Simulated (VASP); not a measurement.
# Sn (Fd-3m) in VASP: relaxation of volume and atoms at fixed shape with PBEsol

Aim: the relaxation of volume and atoms at fixed shape of Sn with PBEsol.

Program: VASP 6.6.1. These are calculated values, not measurements. Logs are shortened: lines on timing, memory, paths and dates and some standing lists are left out, and cuts for length are marked.

## 1. The cell of the first run

It takes space group Fd-3m (No. 227, cubic). The conventional cell has a = 6.467 Å, b = 6.467 Å, c = 6.467 Å, α = 90.00°, β = 90.00°, γ = 90.00°. Within 3.7 Å of Sn (site symmetry -43m) lie 4 Sn at 2.80 Å.

This isn't the form of Sn at room conditions, which is tetragonal (white tin).

## 2. Relaxation of volume and atoms at fixed shape, PBEsol

Contents of INCAR:

```
  ALGO = Normal
  EDIFF = 1E-7
  EDIFFG = -0.03
  ENCUT = 500
  GGA = PS
  GGA_COMPAT = F
  IBRION = 2
  ISIF = 8
  ISMEAR = -1
  LASPH = T
  LCHARG = F
  LREAL = F
  LWAVE = F
  NELM = 120
  NELMIN = 4
  NSW = 80
  PREC = Accurate
  SIGMA = 0.05
```

Contents of KPOINTS:

```
k-points
0
Gamma
  7 7 7
```

Contents of POSCAR:

```
Sn
1.0
    0.0000000000      3.2333400000      3.2333400000
    3.2333400000      0.0000000000      3.2333400000
    3.2333400000      3.2333400000      0.0000000000
Sn
2
Direct
    0.0000000000      0.0000000000      0.0000000000
    0.2500000000      0.2500000000      0.2500000000
```

Potentials or basis: VASP PAW PBE potentials, release 64 (Sn_d).

On the command line:

```bash
$ cat potpaw_PBE.64/Sn_d/POTCAR > POTCAR
$ mpirun -np 1 vasp_std > vasp.out
```

OUTCAR:

```text
EDIFF = 1E-7
   EDIFFG = -0.03
   ENCUT = 500
   GGA = PS
   IBRION = 2
   ISIF = 8
   ISMEAR = -1
   LASPH = T
   LREAL = F
   NELM = 120
   NELMIN = 4
   NSW = 80
   PREC = Accurate

 ion  position               nearest neighbor table
   1  0.000  0.000  0.000-   2 2.80   2 2.80   2 2.80   2 2.80
   2  0.250  0.250  0.250-   1 2.80   1 2.80   1 2.80   1 2.80

  LATTYP: Found a face centered cubic cell.
 ALAT       =     6.4666800000

  Lattice vectors:

 A1 = (   0.0000000000,   3.2333400000,   3.2333400000)
 A2 = (   3.2333400000,   0.0000000000,   3.2333400000)
 A3 = (   3.2333400000,   3.2333400000,   0.0000000000)

Analysis of symmetry for initial positions (statically):
=====================================================================
 Subroutine PRICEL returns:
 Original cell was already a primitive cell.

 Routine SETGRP: Setting up the symmetry group for a
 face centered cubic supercell.

 Subroutine GETGRP returns: Found 48 space group operations
 (whereof 24 operations were pure point group operations)
 out of a pool of 48 trial point group operations.

The static configuration has the point symmetry T_d .
 The point group associated with its full space group is O_h .

Analysis of symmetry for dynamics (positions and initial velocities):
=====================================================================
 Subroutine PRICEL returns:
 Original cell was already a primitive cell.

 Routine SETGRP: Setting up the symmetry group for a
 face centered cubic supercell.

 Subroutine GETGRP returns: Found 48 space group operations
 (whereof 24 operations were pure point group operations)
 out of a pool of 48 trial point group operations.

The dynamic configuration has the point symmetry T_d .
 The point group associated with its full space group is O_h .

 Subroutine INISYM returns: Found 48 space group operations
 (whereof 24 operations are pure point group operations),
 and found     1 'primitive' translations

----------------------------------------------------------------------------------------

                                     Primitive cell

  volume of cell :      67.6058

  direct lattice vectors                    reciprocal lattice vectors
     0.000000000  3.233340000  3.233340000    -0.154638856  0.154638856  0.154638856
     3.233340000  0.000000000  3.233340000     0.154638856 -0.154638856  0.154638856
     3.233340000  3.233340000  0.000000000     0.154638856  0.154638856 -0.154638856

  length of vectors
     4.572633280  4.572633280  4.572633280     0.267842356  0.267842356  0.267842356
[... 66 lines left out ...]
 SYSTEM =  unknown system
   PREC   = accura    normal or accurate (medium, high low for compatibility)
   ISTART =      0    job   : 0-new  1-cont  2-samecut
   ICHARG =      2    charge: 1-file 2-atom 10-const
   ISPIN  =      1    spin polarized calculation?
   LNONCOLLINEAR =      F non collinear calculations
   LSORBIT =      F    spin-orbit coupling
   LASPH  =      T    aspherical Exc in radial PAW
   ENCUT  =  500.0 eV  36.75 Ry    6.06 a.u.   8.34  8.34  8.34*2*pi/ulx,y,z
   NELM   =    120;   NELMIN=  4; NELMDL= -5     # of ELM steps
   EDIFF  = 0.1E-06   stopping-criterion for ELM
   LREAL  =      F    real-space projection
   EDIFFG = -.3E-01   stopping-criterion for IOM
   NSW    =     80    number of steps for IOM
   IBRION =      2    ionic relax: 0-MD 1-quasi-New 2-CG
   NFREE  =      1    steps in history (QN), initial steepest desc. (CG)
   ISIF   =      8    stress and relaxation
   ISYM   =      2    0-nonsym 1-usesym 2-fastsym
   POTIM  = 0.5000    time-step for ionic-motion
   TEBEG  =    0.0;   TEEND  =   0.0 temperature during run
   PSTRESS=    0.0 pullay stress
   NELECT =      28.0000    total number of electrons
   NUPDOWN=      -1.0000    fix difference up-down
   EMIN   =  10.00;   EMAX   =-10.00  energy-range for DOS
   EFERMI =   0.00;   METHOD = LEGACY
   ISMEAR =    -1;   SIGMA  =   0.05  broadening in eV -4-tet -1-fermi 0-gaus
   EFERMI_NEDOS =   21; number of points for ismear=-14 and -15
   IALGO  =     38    algorithm
   IMIX   =      4    mixing-type and parameters
     AMIX     =   0.40;   BMIX     =  1.00
     AMIX_MAG =   1.60;   BMIX_MAG =  1.00
  volume/ion in A,a.u.               =      33.80       228.11
  Fermi-wavevector in a.u.,A,eV,Ry     =   1.220299  2.306030 20.260828  1.489129
  Thomas-Fermi vector in A             =   2.355521
   LORBIT       =      0    0 simple, 1 ext, 2 COOP (PROOUT), +10 PAW based schemes
   GGA     = PS    functional components
   LHFCALC =     F    Hartree Fock is set to
   AEXX    =    0.0000 exact exchange contribution
   IVDW    =     0    specifies the selected vdW correction
   LEPSILON=     F    determine dielectric tensor
   LRPA    =     F    only Hartree local field effects (RPA)
 conjugate gradient relaxation of ions
 non-spin polarized calculation
  energy-cutoff  :      500.00
  volume of cell :       67.61
 maximum number of plane-waves:      1759
 NGX is ok and might be reduce to    36

--------------------------------------- Ionic step        1  -------------------------------------------

 number of electron      28.0000008 magnetization

 Free energy of the ion-electron system (eV)
  ---------------------------------------------------
  ext. energy  EPLUGINS =         0.00000000
  ---------------------------------------------------
  free energy    TOTEN  =        -8.43828173 eV

  energy without entropy =       -8.43631907  energy(sigma->0) =       -8.43730040

------------------------ aborting loop because EDIFF is reached ----------------------------------------

  FORCE on cell =-STRESS in cart. coord.  units (eV):
  Direction    XX          YY          ZZ          XY          YZ          ZX
  --------------------------------------------------------------------------------------
  -------------------------------------------------------------------------------------
  Total        0.6246152      0.6246152      0.6246152      0.0000000      0.0000000     -0.0000000
  in kB       14.8026332     14.8026332     14.8026332      0.0000000      0.0000000     -0.0000000
  external PRESSURE =      14.8026332 kB  Pullay stress =       0.0000000 kB
[... 59 lines left out ...]
--------------------------------------- Ionic step        3  -------------------------------------------

 number of electron      27.9999986 magnetization

 Free energy of the ion-electron system (eV)
  ---------------------------------------------------
  ext. energy  EPLUGINS =         0.00000000
  ---------------------------------------------------
  free energy    TOTEN  =        -8.44842261 eV

  energy without entropy =       -8.44570726  energy(sigma->0) =       -8.44706493

 E-fermi :   5.1526     XC(G=0):  -8.9655

 val. band max:        5.0032496844   @ k =   0.1429   0.0000   0.0000
 cond. band min:       5.1844009519   @ k =   0.4286   0.0000   0.0000
 fundamental gap:      0.1811512675
 Fermi energy:         5.1526181208

 k-point     1 :       0.0000    0.0000    0.0000
  band No.  band energies     occupation
      1     -16.2974      2.00000
      2     -16.2974      2.00000
      3     -16.2974      2.00000
      4     -16.2401      2.00000
      5     -16.2401      2.00000
      6     -15.9464      2.00000
[... 438 lines left out ...]
  FREE ENERGIE OF THE ION-ELECTRON SYSTEM (eV)
  ---------------------------------------------------
  free  energy   TOTEN  =        -8.4484226056 eV

  energy  without entropy=       -8.4457072613  energy(sigma->0) =       -8.44706493

 reached required accuracy - stopping structural energy minimisation
```

OSZICAR:

```text
N       E                     dE             d eps       ncg     rms          rms(c)
DAV:   1     0.202893542847E+03    0.20289E+03   -0.14652E+04   722   0.217E+03
DAV:   2     0.102878621416E+02   -0.19261E+03   -0.18959E+03   720   0.428E+02
DAV:   3    -0.794866121754E+01   -0.18237E+02   -0.18115E+02   816   0.143E+02
[... 26 lines left out ...]
DAV:   4    -0.844844651502E+01    0.38438E-03   -0.98336E-04   788   0.408E-01    0.181E-02
DAV:   5    -0.844842389041E+01    0.22625E-04   -0.48246E-05   954   0.750E-02    0.848E-03
DAV:   6    -0.844842192799E+01    0.19624E-05   -0.54236E-06   724   0.318E-02    0.360E-03
DAV:   7    -0.844842256160E+01   -0.63361E-06   -0.50798E-07   680   0.606E-03    0.666E-04
DAV:   8    -0.844842260565E+01   -0.44048E-07   -0.92794E-08   556   0.257E-03
   3 F= -.84484226E+01 E0= -.84470649E+01  d E =-.101409E-01
```

It took 50 s on 1 thread of Intel Xeon 8481C, shared host; peak memory 0.21 GiB.

What came out:

```yaml
Free_energy: -8.4484 eV
Relaxed_volume: 34.94 Å³/atom
Relaxed_cell: a = 4.623 Å, b = 4.623 Å, c = 4.623 Å, α = 60.00°, β = 60.00°, γ = 60.00°
Space_group_after_relaxing_to_0.1_Å: Fd-3m (No. 227)
Energy_gained_by_relaxing: 5.1 meV/atom
Ionic_steps: 3
Pressure_after_relaxing: 0.0 GPa
Band_gap_on_the_k_mesh: zero (bands 14 and 15 overlap by 0.16 eV)
```

The path:
```
step  energy change (eV)  largest force (eV/Å)  pressure (GPa)  volume (Å³)
   1              0.0000                0.0000            1.48        67.61
   2             -0.0089                0.0000           -0.46        70.71
   3             -0.0101                0.0000           -0.01        69.88
```

Final structure:
```xyz
2
Lattice="0.0000 3.2692 3.2692 3.2692 0.0000 3.2692 3.2692 3.2692 0.0000" Properties=species:S:1:pos:R:3 pbc="T T T"
Sn    0.0000    0.0000    0.0000
Sn    1.6346    1.6346    1.6346
```

Caveat: the PAW data sets were made with another functional, which shifts forces and pressure a little; spin-orbit coupling is left out, which moves the levels of the heavy elements.

The gap in the log of VASP goes by the Fermi energy; the results here count the filled bands.